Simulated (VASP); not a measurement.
# Mn (Fm-3m) in VASP: notebook

The runs below take Mn through single point, relaxation of cell and atoms, with PBE.

Everything below comes from runs of VASP 6.6.1. Logs are shortened: lines on timing, memory, paths and dates and some standing lists are left out, and cuts for length are marked.

## 1. The cell of the first run

It takes space group Fm-3m (No. 225, cubic). Conventional cell: a = 3.502 Å, b = 3.502 Å, c = 3.502 Å, α = 90.00°, β = 90.00°, γ = 90.00°. Within 3.3 Å of Mn (site symmetry m-3m) lie 12 Mn at 2.48 Å.

## 2. Single point, PBE

The input, INCAR:

```
PREC     = Accurate       # precision mode
ENCUT    = 520            # plane-wave cutoff, eV
EDIFF    = 1E-7           # SCF threshold, eV
ISMEAR   = 0              # smearing method
SIGMA    = 0.1            # smearing width, eV
LREAL    = F              # projectors in reciprocal space
LASPH    = T              # aspherical terms in the spheres
NELM     = 60             # most SCF steps
ALGO     = Fast           # electronic algorithm
ISIF     = 2              # what is computed and relaxed
LWAVE    = F              # write WAVECAR
LCHARG   = F              # write CHGCAR
GGA      = PE             # functional
NBANDS   = 12             # bands
```

The input, KPOINTS:

```
regular mesh
0
Gamma
  20 20 20
```

The input, POSCAR:

```
Mn
1.0
    0.0000000000      1.7510963720      1.7510963720
    1.7510963720      0.0000000000      1.7510963720
    1.7510963720      1.7510963720      0.0000000000
Mn
1
Direct
    0.0000000000      0.0000000000      0.0000000000
```

Potentials or basis: VASP PAW PBE potentials, release 64 (Mn_pv).

The run is started by

```bash
$ cat potpaw_PBE.64/Mn_pv/POTCAR > POTCAR
$ mpirun -np 1 vasp_std > vasp.out
```

OUTCAR:

```text
PREC = Accurate
   ENCUT = 520
   EDIFF = 1E-7
   ISMEAR = 0
   LREAL = F
   LASPH = T
   NELM = 60
   ISIF = 2
   GGA = PE

 ion  position               nearest neighbor table
   1  0.000  0.000  0.000-

  LATTYP: Found a face centered cubic cell.
 ALAT       =     3.5021927440

  Lattice vectors:

 A1 = (   0.0000000000,   1.7510963720,   1.7510963720)
 A2 = (   1.7510963720,   0.0000000000,   1.7510963720)
 A3 = (   1.7510963720,   1.7510963720,   0.0000000000)

Analysis of symmetry for initial positions (statically):
=====================================================================
 Subroutine PRICEL returns:
 Original cell was already a primitive cell.

 Routine SETGRP: Setting up the symmetry group for a
 face centered cubic supercell.

 Subroutine GETGRP returns: Found 48 space group operations
 (whereof 48 operations were pure point group operations)
 out of a pool of 48 trial point group operations.

The static configuration has the point symmetry O_h .

Analysis of symmetry for dynamics (positions and initial velocities):
=====================================================================
 Subroutine PRICEL returns:
 Original cell was already a primitive cell.

 Routine SETGRP: Setting up the symmetry group for a
 face centered cubic supercell.

 Subroutine GETGRP returns: Found 48 space group operations
 (whereof 48 operations were pure point group operations)
 out of a pool of 48 trial point group operations.

The dynamic configuration has the point symmetry O_h .

 Subroutine INISYM returns: Found 48 space group operations
 (whereof 48 operations are pure point group operations),
 and found     1 'primitive' translations

----------------------------------------------------------------------------------------

                                     Primitive cell

  volume of cell :      10.7389

  direct lattice vectors                    reciprocal lattice vectors
     0.000000000  1.751096372  1.751096372    -0.285535398  0.285535398  0.285535398
     1.751096372  0.000000000  1.751096372     0.285535398 -0.285535398  0.285535398
     1.751096372  1.751096372  0.000000000     0.285535398  0.285535398 -0.285535398

  length of vectors
     2.476424238  2.476424238  2.476424238     0.494561817  0.494561817  0.494561817

  position of ions in fractional coordinates (direct lattice)
     0.000000000  0.000000000  0.000000000

  ion indices of the primitive-cell ions
   primitive index   ion index
                 1           1

----------------------------------------------------------------------------------------

 KPOINTS: regular mesh

Automatic generation of k-mesh.
 Grid dimensions read from file:
 generate k-points for:   20   20   20

 Generating k-lattice:

  Cartesian coordinates                     Fractional coordinates (reciprocal lattice)
    -0.014276770  0.014276770  0.014276770     0.050000000  0.000000000  0.000000000
     0.014276770 -0.014276770  0.014276770     0.000000000  0.050000000  0.000000000
     0.014276770  0.014276770 -0.014276770     0.000000000  0.000000000  0.050000000

  Length of vectors
     0.024728091  0.024728091  0.024728091

  Shift w.r.t. Gamma in fractional coordinates (k-lattice)
     0.000000000  0.000000000  0.000000000

 Subroutine IBZKPT returns following result:
 ===========================================

 Found    256 irreducible k-points:

 Following reciprocal coordinates:
            Coordinates               Weight
  0.000000  0.000000  0.000000      1.000000
  0.050000  0.000000  0.000000      8.000000
  0.100000  0.000000  0.000000      8.000000
  0.150000  0.000000  0.000000      8.000000
  0.200000  0.000000  0.000000      8.000000
  0.250000  0.000000  0.000000      8.000000
[... 16 lines left out ...]
 -0.400000  0.050000  0.000000     24.000000
 -0.350000  0.050000  0.000000     24.000000
 [... further k-points ...]
   k-points           NKPTS =    256   k-points in BZ     NKDIM =    256   number of bands    NBANDS=     12
   number of dos      NEDOS =    301   number of ions     NIONS =      1
   total plane-waves  NPLWV =   5832
   dimension x,y,z NGX =    18 NGY =   18 NGZ =   18
   dimension x,y,z NGXF=    36 NGYF=   36 NGZF=   36
   ions per type =               1
   NGX,Y,Z   is equivalent  to a cutoff of  12.08, 12.08, 12.08 a.u.
   NGXF,Y,Z  is equivalent  to a cutoff of  24.17, 24.17, 24.17 a.u.
 SYSTEM =  unknown system
   PREC   = accura    normal or accurate (medium, high low for compatibility)
   ISTART =      0    job   : 0-new  1-cont  2-samecut
   ICHARG =      2    charge: 1-file 2-atom 10-const
   ISPIN  =      1    spin polarized calculation?
   LNONCOLLINEAR =      F non collinear calculations
   LSORBIT =      F    spin-orbit coupling
   LASPH  =      T    aspherical Exc in radial PAW
   ENCUT  =  520.0 eV  38.22 Ry    6.18 a.u.   4.60  4.60  4.60*2*pi/ulx,y,z
   NELM   =     60;   NELMIN=  2; NELMDL= -5     # of ELM steps
   EDIFF  = 0.1E-06   stopping-criterion for ELM
   LREAL  =      F    real-space projection
   EDIFFG = 0.1E-05   stopping-criterion for IOM
   NSW    =      0    number of steps for IOM
   IBRION =     -1    ionic relax: 0-MD 1-quasi-New 2-CG
   NFREE  =      0    steps in history (QN), initial steepest desc. (CG)
   ISIF   =      2    stress and relaxation
   ISYM   =      2    0-nonsym 1-usesym 2-fastsym
   POTIM  = 0.5000    time-step for ionic-motion
   TEBEG  =    0.0;   TEEND  =   0.0 temperature during run
   PSTRESS=    0.0 pullay stress
   NELECT =      13.0000    total number of electrons
   NUPDOWN=      -1.0000    fix difference up-down
   EMIN   =  10.00;   EMAX   =-10.00  energy-range for DOS
   EFERMI =   0.00;   METHOD = LEGACY
   ISMEAR =     0;   SIGMA  =   0.10  broadening in eV -4-tet -1-fermi 0-gaus
   EFERMI_NEDOS =   21; number of points for ismear=-14 and -15
   IALGO  =     68    algorithm
   IMIX   =      4    mixing-type and parameters
     AMIX     =   0.40;   BMIX     =  1.00
     AMIX_MAG =   1.60;   BMIX_MAG =  1.00
  volume/ion in A,a.u.               =      10.74        72.47
  Fermi-wavevector in a.u.,A,eV,Ry     =   1.744761  3.297120 41.418724  3.044190
  Thomas-Fermi vector in A             =   2.816578
   LORBIT       =      0    0 simple, 1 ext, 2 COOP (PROOUT), +10 PAW based schemes
   GGA     = PE    functional components
   LHFCALC =     F    Hartree Fock is set to
   AEXX    =    0.0000 exact exchange contribution
   IVDW    =     0    specifies the selected vdW correction
   LEPSILON=     F    determine dielectric tensor
   LRPA    =     F    only Hartree local field effects (RPA)
 non-spin polarized calculation
 RMM-DIIS sequential band-by-band and
 Gauss-broadening in eV      SIGMA  =   0.10
  energy-cutoff  :      520.00
  volume of cell :       10.74
 maximum number of plane-waves:       303
   NGX =  9   NGY =  9   NGZ =  9

 number of electron      12.9999999 magnetization

 Free energy of the ion-electron system (eV)
  ---------------------------------------------------
  ext. energy  EPLUGINS =         0.00000000
  ---------------------------------------------------
  free energy    TOTEN  =        -8.91959935 eV

  energy without entropy =       -8.91198573  energy(sigma->0) =       -8.91579254

 E-fermi :  10.5156     XC(G=0): -14.0261

 val. band max:       10.5132376520   @ k =  -0.3000   0.3000   0.0500
 cond. band min:      10.5183028536   @ k =   0.2000   0.1500   0.0500
 fundamental gap:      0.0050652016
 Fermi energy:        10.5156074541

 k-point     1 :       0.0000    0.0000    0.0000
  band No.  band energies     occupation
      1     -37.1473      2.00000
      2     -37.1473      2.00000
      3     -37.1473      2.00000
      4       2.1980      2.00000
      5       9.3599      2.00000
      6       9.3599      2.00000
      7       9.3599      2.00000
      8      11.0484      0.00000
      9      11.0484      0.00000
     10      31.9093      0.00000
     11      37.7267      0.00000
     12      37.7267      0.00000

 k-point     2 :       0.0500    0.0000    0.0000
  band No.  band energies     occupation
      1     -37.1665      2.00000
      2     -37.1497      2.00000
      3     -37.1497      2.00000
      4       2.3044      2.00000
      5       9.3142      2.00000
      6       9.3936      2.00000
      7       9.3936      2.00000
      8      11.0304      0.00000
      9      11.0304      0.00000
     10      31.9144      0.00000
     11      36.6593      0.00000
     12      37.7355      0.00000

 k-point     3 :       0.1000    0.0000    0.0000
  band No.  band energies     occupation
      1     -37.2220      2.00000
      2     -37.1568      2.00000
      3     -37.1568      2.00000
      4       2.6171      2.00000
      5       9.1884      2.00000
      6       9.4837      2.00000
      7       9.4837      2.00000
      8      10.9883      0.00000
      9      10.9883      0.00000
     10      31.7761      0.00000
     11      34.8132      0.00000
     12      37.7566      0.00000
[... 286 lines left out ...]
 k-point    23 :      -0.4000    0.0500    0.0000
  band No.  band energies     occupation
      1     -37.8521      2.00000
      2     -37.2583      2.00000
      3     -37.2382      2.00000
      4       5.9770      2.00000
      5       9.2438      2.00000
      6       9.3534      2.00000
      7      10.0541      2.00000
      8      11.9439      0.00000
      9      12.4321      0.00000
     10      20.8056      0.00000
     11      30.8633      0.00000
     12      35.6050      0.00000

 k-point    24 :      -0.3500    0.0500    0.0000
  band No.  band energies     occupation
      1     -37.7806      2.00000
      2     -37.2507      2.00000
      3     -37.2258      2.00000
      4       5.8042      2.00000
      5       9.3290      2.00000
      6       9.4272      2.00000
      7       9.4446      2.00000
      8      11.6635      0.00000
      9      12.1400      0.00000
     10      22.3862      0.00000
     11      31.2055      0.00000
     12      35.7483      0.00000

 [... further k-points ...]
[... 5 lines left out ...]
  --------------------------------------------------------------------------------------
  -------------------------------------------------------------------------------------
  Total        0.0011912      0.0011912      0.0011912      0.0000000      0.0000000      0.0000000
  in kB        0.1777154      0.1777154      0.1777154      0.0000000      0.0000000      0.0000000
  external PRESSURE =       0.1777154 kB  Pullay stress =       0.0000000 kB

 VOLUME and BASIS-vectors are now :
 -----------------------------------------------------------------------------
  energy-cutoff  :      520.00
  volume of cell :       10.74
      direct lattice vectors                 reciprocal lattice vectors
     0.000000000  1.751096372  1.751096372    -0.285535398  0.285535398  0.285535398
     1.751096372  0.000000000  1.751096372     0.285535398 -0.285535398  0.285535398
     1.751096372  1.751096372  0.000000000     0.285535398  0.285535398 -0.285535398

 POSITION                                       TOTAL-FORCE (eV/Angst)
 -----------------------------------------------------------------------------------
      0.00000      0.00000      0.00000         0.000000      0.000000      0.000000
 -----------------------------------------------------------------------------------
    total drift:                               -0.000000      0.000000     -0.000000

  FREE ENERGIE OF THE ION-ELECTRON SYSTEM (eV)
  ---------------------------------------------------
  free  energy   TOTEN  =        -8.9195993523 eV

  energy  without entropy=       -8.9119857303  energy(sigma->0) =       -8.91579254
```

It took 17 s on 1 thread of Intel Xeon 6975P-C (Granite Rapids), shared host; peak memory 0.14 GiB.

What came out:

```yaml
Free_energy: -8.9196 eV
Pressure: 0.0 GPa
```

Caveat: the run has no spin polarisation. Spin polarisation is off, so any magnetic state and its effect on volume and gap are missing.

## 3. Relaxation of cell and atoms, PBE

The input, INCAR:

```
  ALGO = Normal
  EDIFF = 1E-7
  EDIFFG = -0.01
  ENCUT = 600
  GGA = PE
  IBRION = 2
  ISIF = 3
  ISMEAR = 0
  LASPH = T
  LCHARG = F
  LREAL = F
  LWAVE = F
  NELM = 60
  NSW = 80
  PREC = Accurate
  SIGMA = 0.1
```

The input, KPOINTS:

```
k-points
0
Gamma
  20 20 20
```

The input, POSCAR:

```
Mn
1.0
    0.0000000000      1.7507343025      1.7507343025
    1.7507343025      0.0000000000      1.7507343025
    1.7507343025      1.7507343025      0.0000000000
Mn
1
Direct
    0.0000000000      0.0000000000      0.0000000000
```

Potentials or basis: VASP PAW PBE potentials, release 64 (Mn_pv).

The run is started by

```bash
$ cat potpaw_PBE.64/Mn_pv/POTCAR > POTCAR
$ mpirun -np 1 vasp_std > vasp.out
```

OUTCAR:

```text
EDIFF = 1E-7
   EDIFFG = -0.01
   ENCUT = 600
   GGA = PE
   IBRION = 2
   ISIF = 3
   ISMEAR = 0
   LASPH = T
   LREAL = F
   NELM = 60
   NSW = 80
   PREC = Accurate

 ion  position               nearest neighbor table
   1  0.000  0.000  0.000-

  LATTYP: Found a face centered cubic cell.
 ALAT       =     3.5014686050

  Lattice vectors:

 A1 = (   0.0000000000,   1.7507343025,   1.7507343025)
 A2 = (   1.7507343025,   0.0000000000,   1.7507343025)
 A3 = (   1.7507343025,   1.7507343025,   0.0000000000)

Analysis of symmetry for initial positions (statically):
=====================================================================
 Subroutine PRICEL returns:
 Original cell was already a primitive cell.

 Routine SETGRP: Setting up the symmetry group for a
 face centered cubic supercell.

 Subroutine GETGRP returns: Found 48 space group operations
 (whereof 48 operations were pure point group operations)
 out of a pool of 48 trial point group operations.

The static configuration has the point symmetry O_h .

Analysis of symmetry for dynamics (positions and initial velocities):
=====================================================================
[... 161 lines left out ...]
 fundamental gap:      0.0051324066
 Fermi energy:        10.5244265464

 k-point     1 :       0.0000    0.0000    0.0000
  band No.  band energies     occupation
      1     -37.1380      2.00000
      2     -37.1380      2.00000
      3     -37.1380      2.00000
      4       2.2040      2.00000
      5       9.3677      2.00000
      6       9.3677      2.00000
      7       9.3677      2.00000
      8      11.0577      0.00000
      9      11.0577      0.00000
     10      31.9219      0.00000
[... 287 lines left out ...]
 k-point    24 :      -0.3500    0.0500    0.0000
  band No.  band energies     occupation
      1     -37.7726      2.00000
      2     -37.2417      2.00000
      3     -37.2167      2.00000
      4       5.8105      2.00000
      5       9.3369      2.00000
      6       9.4355      2.00000
      7       9.4524      2.00000
      8      11.6733      0.00000
      9      12.1503      0.00000
     10      22.4023      0.00000

 [... further k-points ...]
[... 5 lines left out ...]
  --------------------------------------------------------------------------------------
  -------------------------------------------------------------------------------------
  Total        0.0053592      0.0053592      0.0053592     -0.0000000      0.0000000      0.0000000
  in kB        0.8000543      0.8000543      0.8000543     -0.0000000      0.0000000      0.0000000
  external PRESSURE =       0.8000543 kB  Pullay stress =       0.0000000 kB

 VOLUME and BASIS-vectors are now :
 -----------------------------------------------------------------------------
  energy-cutoff  :      600.00
  volume of cell :       10.73
      direct lattice vectors                 reciprocal lattice vectors
     0.000000000  1.750734302  1.750734302    -0.285594450  0.285594450  0.285594450
     1.750734302  0.000000000  1.750734302     0.285594450 -0.285594450  0.285594450
     1.750734302  1.750734302  0.000000000     0.285594450  0.285594450 -0.285594450

 POSITION                                       TOTAL-FORCE (eV/Angst)
 -----------------------------------------------------------------------------------
      0.00000      0.00000      0.00000         0.000000      0.000000      0.000000
 -----------------------------------------------------------------------------------
    total drift:                                0.000000      0.000000      0.000000

  FREE ENERGIE OF THE ION-ELECTRON SYSTEM (eV)
  ---------------------------------------------------
  free  energy   TOTEN  =        -8.9193725738 eV

  energy  without entropy=       -8.9117644842  energy(sigma->0) =       -8.91556853

 reached required accuracy - stopping structural energy minimisation
```

OSZICAR:

```text
N       E                     dE             d eps       ncg     rms          rms(c)
DAV:   1     0.800911613528E+02    0.80091E+02   -0.88342E+03  5128   0.184E+03
DAV:   2    -0.935247568707E+01   -0.89444E+02   -0.86709E+02  5150   0.361E+02
DAV:   3    -0.106022528018E+02   -0.12498E+01   -0.12414E+01  5362   0.531E+01
DAV:   4    -0.106115420235E+02   -0.92892E-02   -0.92888E-02  5458   0.449E+00
DAV:   5    -0.106117080271E+02   -0.16600E-03   -0.16600E-03  5488   0.596E-01    0.132E+01
DAV:   6    -0.897950519616E+01    0.16322E+01   -0.76186E+00  5358   0.519E+01    0.193E+00
DAV:   7    -0.893109184032E+01    0.48413E-01   -0.24100E-01  5278   0.898E+00    0.797E-01
DAV:   8    -0.891968170922E+01    0.11410E-01   -0.50125E-03  5358   0.111E+00    0.193E-01
DAV:   9    -0.891937902872E+01    0.30268E-03   -0.11811E-03  5262   0.651E-01    0.260E-02
DAV:  10    -0.891937755817E+01    0.14705E-05   -0.85992E-06  5440   0.468E-02    0.947E-03
DAV:  11    -0.891937225292E+01    0.53053E-05   -0.10950E-06  5428   0.166E-02    0.672E-04
DAV:  12    -0.891937251717E+01   -0.26425E-06   -0.27377E-08  2980   0.306E-03    0.236E-04
DAV:  13    -0.891937257384E+01   -0.56668E-07   -0.15641E-09  2654   0.672E-04
   1 F= -.89193726E+01 E0= -.89155685E+01  d E =-.891937E+01
```

CONTCAR:

```text
Mn
   1.00000000000000
     0.0000000000000000    1.7507343025000000    1.7507343025000000
     1.7507343025000000    0.0000000000000000    1.7507343025000000
     1.7507343025000000    1.7507343025000000    0.0000000000000000
  Mn
     1
Direct
     0.0000000000000000    0.0000000000000000    0.0000000000000000

  0.00000000E+00  0.00000000E+00  0.00000000E+00
```

It took 13 s on 1 thread of Intel Xeon 6975P-C (Granite Rapids), shared host; peak memory 0.15 GiB.

What came out:

| Quantity | Value |
| --- | --- |
| Free energy | -8.9194 eV |
| Pressure after relaxing | 0.1 GPa |

Final structure:
```
CELL_PARAMETERS angstrom
0.00000 1.75073 1.75073
1.75073 0.00000 1.75073
1.75073 1.75073 0.00000
ATOMIC_POSITIONS crystal
Mn 0.00000 0.00000 0.00000
```

Caveat: the relaxation stopped at its first step, so nothing moved; the run has no spin polarisation.
